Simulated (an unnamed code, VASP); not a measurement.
# Cu5Mo: VASP beside the unnamed code

The input INCAR:

```
SYSTEM = Cu5Mo
PREC = Accurate
ENCUT = 600
EDIFF = 1E-6
ISMEAR = 0
SIGMA = 0.1
LREAL = .False.
LASPH = .True.
NELM = 200
ALGO = Normal
ISIF = 2
LWAVE = .False.
LCHARG = .True.
ISPIN = 2
MAGMOM = 0 0 0 0 0 0 0 0 0 0 1 1
LORBIT = 11
LMAXMIX = 4
GGA = PE
LELF = .True.
LVHAR = .True.
NBANDS = 85
GGA_COMPAT = .False.
```

Contents of KPOINTS:

```
Automatic mesh
0
Gamma
  6 6 1
  0 0 0
```

POSCAR

```
Cu5Mo
1.0
    2.6237793071      0.0000000000      0.0000000000
    0.0000000000      2.6237793071      0.0000000000
    0.0000000000      0.0000000000     22.0001818488
Cu Mo
10 2
Direct
    0.5000000000      0.0000000000      0.6978357654
    0.0000000000      0.5000000000      0.6186732255
    0.5000000000      0.0000000000      0.5395436604
    0.5000000000      0.0000000000      0.8566014819
    0.0000000000      0.5000000000      0.7766915833
    0.0000000000      0.5000000000      0.1433985181
    0.5000000000      0.0000000000      0.2233084167
    0.0000000000      0.5000000000      0.3021642346
    0.5000000000      0.0000000000      0.3813267745
    0.0000000000      0.5000000000      0.4604563396
    0.0000000000      0.5000000000      0.9468715026
    0.5000000000      0.0000000000      0.0531284974
```

Input for the unnamed code:

```yaml
crystal:
  lattice:
    - [2.6237793071, 0.0, 0.0]
    - [0.0, 2.6237793071, 0.0]
    - [0.0, 0.0, 22.0001818488]
  atoms:
    - { symbol: Cu, position: [0.5, 0.0, 0.6978357654] }
    - { symbol: Cu, position: [0.0, 0.5, 0.6186732255] }
    - { symbol: Cu, position: [0.5, 0.0, 0.5395436604] }
    - { symbol: Cu, position: [0.5, 0.0, 0.8566014819] }
    - { symbol: Cu, position: [0.0, 0.5, 0.7766915833] }
    - { symbol: Cu, position: [0.0, 0.5, 0.1433985181] }
    - { symbol: Cu, position: [0.5, 0.0, 0.2233084167] }
    - { symbol: Cu, position: [0.0, 0.5, 0.3021642346] }
    - { symbol: Cu, position: [0.5, 0.0, 0.3813267745] }
    - { symbol: Cu, position: [0.0, 0.5, 0.4604563396] }
    - { symbol: Mo, position: [0.0, 0.5, 0.9468715026], spin: 1.0 }
    - { symbol: Mo, position: [0.5, 0.0, 0.0531284974], spin: 1.0 }
basis:
  ecutwfc: 420
kpoints:
  mp_grid: { grid: [6, 6, 1] }
hamiltonian:
  xc: pbe
scf:
  occupations: { method: gaussian, width: 0.1 }
  lower_state_search: "off"
output:
  forces: true
  stress: true
  eigenvalues: true
  populations: true
magnetization:
  spin_polarized: true
```

Alike in both runs: task single point; functional PBE; k mesh 6 × 6 × 1; occupations gaussian, width 0.1 eV; collinear spin.

```csv
,VASP,unnamed code
version,VASP 6.6.1,unnamed code
potentials or method,"VASP PAW PBE potentials, release 64 (Cu, Mo_sv)","scalar-relativistic, plane waves, PAW"
plane-wave cutoff (eV),600,420
valence electrons in the cell,138,218
```

```tsv
	VASP	unnamed code	unnamed code less VASP
gap on the k mesh at the Fermi level (eV)	none	none	-
pressure (GPa)	0.4	-0.2	-0.57
traceless stress, the component that is largest in VASP (GPa)	0.55	0.54	-0.015
rms of the force components (eV/Å)	0.015	0.010	-0.0054
net moment per atom (μB)	0.00	0.00	0.000
```

Atom by atom the forces differ by 0.006 eV/Å (rms over components). A gap of «none» marks a metal or a gap that the smearing closes. The functional is the same, so the differences come from potentials, cutoffs and numerics. VASP's potentials hold 138 valence electrons a cell and the unnamed code's 218, so a difference there can come from the potentials and not from the codes. The unnamed code's warnings: seeded moment not kept.

The k mesh is coarse, so the values compare programs but aren't converged.

Run times:

|  | VASP | unnamed code |
| --- | --- | --- |
| wall time | not given | 42 s |
| run on | 1 core | 1 thread |
| processor | Intel Xeon Platinum 8259CL (Skylake/Cascade Lake) | Intel Xeon Platinum 8488C (Sapphire Rapids) |
| launch command | `mpirun -np 1 vasp_std > vasp.out` | `dft run input.yaml --threads 1 --pin off --max-ram 2560MiB --backend cpu --events-out ev --progress --plain --runs-dir out` |

Each time is that of a single run on a host shared with other jobs, which can slow it. A run may also have computed things that aren't shown. The unnamed code was a development build.
